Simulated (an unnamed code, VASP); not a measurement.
SiO2: VASP beside the unnamed code

File INCAR:

```
SYSTEM = SiO2
PREC = Accurate
ENCUT = 600
EDIFF = 1E-6
ISMEAR = 0
SIGMA = 0.02
LREAL = .False.
LASPH = .True.
NELM = 120
ALGO = Normal
ISIF = 2
LWAVE = .False.
LCHARG = .False.
GGA = CA
NBANDS = 44
GGA_COMPAT = .False.
```

KPOINTS

```
regular mesh
0
Gamma
  4 6 6
  0 0 0
```

POSCAR

```
SiO2
1.0
    7.5661359751      0.0000000000      0.0000000000
    0.0000000000      4.0577884166      1.9900393798
    0.0000000000     -4.0577884166      1.9900393798
Si O
4 8
Direct
    0.9331340595      0.6583546262      0.3507613058
    0.4331340595      0.3507613058      0.6583546262
    0.5668659405      0.6583546262      0.3507613058
    0.0668659405      0.3507613058      0.6583546262
    0.0000000000      0.7212480118      0.7212480118
    0.5863622376      0.0516797427      0.4298056013
    0.2500000000      0.1925528314      0.4377535831
    0.4136377624      0.4298056013      0.0516797427
    0.7500000000      0.4377535831      0.1925528314
    0.0863622376      0.4298056013      0.0516797427
    0.5000000000      0.7212480118      0.7212480118
    0.9136377624      0.0516797427      0.4298056013
```

Input for the unnamed code:

```yaml
crystal:
  lattice:
    - [7.5661359751, 0.0, 0.0]
    - [0.0, 4.0577884166, 1.9900393798]
    - [0.0, -4.0577884166, 1.9900393798]
  atoms:
    - { symbol: Si, position: [0.9331340595, 0.6583546262, 0.3507613058] }
    - { symbol: Si, position: [0.4331340595, 0.3507613058, 0.6583546262] }
    - { symbol: Si, position: [0.5668659405, 0.6583546262, 0.3507613058] }
    - { symbol: Si, position: [0.0668659405, 0.3507613058, 0.6583546262] }
    - { symbol: O, position: [0.0, 0.7212480118, 0.7212480118] }
    - { symbol: O, position: [0.5863622376, 0.0516797427, 0.4298056013] }
    - { symbol: O, position: [0.25, 0.1925528314, 0.4377535831] }
    - { symbol: O, position: [0.4136377624, 0.4298056013, 0.0516797427] }
    - { symbol: O, position: [0.75, 0.4377535831, 0.1925528314] }
    - { symbol: O, position: [0.0863622376, 0.4298056013, 0.0516797427] }
    - { symbol: O, position: [0.5, 0.7212480118, 0.7212480118] }
    - { symbol: O, position: [0.9136377624, 0.0516797427, 0.4298056013] }
basis:
  ecutwfc: 420
kpoints:
  mp_grid: { grid: [4, 6, 6] }
  band_path: { path: [VBM, CBM], npoints: 2 }
hamiltonian:
  xc: lda
scf:
  occupations: { method: gaussian, width: 0.02 }
output:
  forces: true
  stress: true
  eigenvalues: true
checkpoint:
  read: start.run
  write: ck
  compress: false
  write_wavefunctions: false
  write_every: 100000
```

Alike in both runs: task single point; functional LDA; k mesh 4 × 6 × 6; occupations gaussian, width 0.02 eV; no spin polarisation.

|  | VASP | unnamed code |
| --- | --- | --- |
| version | VASP 6.6.1 | unnamed code |
| potentials or method | VASP PAW LDA potentials, release 64 (Si, O) | scalar-relativistic, plane waves, PAW |
| plane-wave cutoff (eV) | 600 | 420 |
| valence electrons in the cell | 64 | 64 |

|  | VASP | unnamed code | unnamed code less VASP |
| --- | --- | --- | --- |
| gap on the k mesh at the Fermi level (eV) | 6.13 | 6.13 | +0.002 |
| least direct gap on the mesh (eV) | 6.32 | 6.32 | -0.002 |
| pressure (GPa) | 20.8 | 20.0 | -0.83 |
| traceless stress, the component that is largest in VASP (GPa) | -0.15 | -0.03 | +0.120 |
| rms of the force components (eV/Å) | 0.036 | 0.000 | -0.0361 |

LDA's correlation is that of Perdew and Zunger in VASP and of Perdew and Wang (1992) in the unnamed code. Atom by atom the forces differ by 0.037 eV/Å (rms over components).

Cost of the runs:

|  | VASP | unnamed code |
| --- | --- | --- |
| wall time | not given | 67 s |
| run on | 1 core | 2 threads |
| processor | virtual AMD Turin | Intel Xeon at 2.5 GHz (Skylake/Cascade Lake) |
| launch command | `mpirun -np 1 vasp_std > vasp.out` | `dft run input.yaml --threads 2 --pin off --max-ram 5120MiB --backend cpu --events-out ev --progress --plain --runs-dir out` |

Each time is that of a single run on a shared host, so it is rough. A run may also have computed things that aren't shown. The unnamed code was a development build. These times show the scale of the cost.
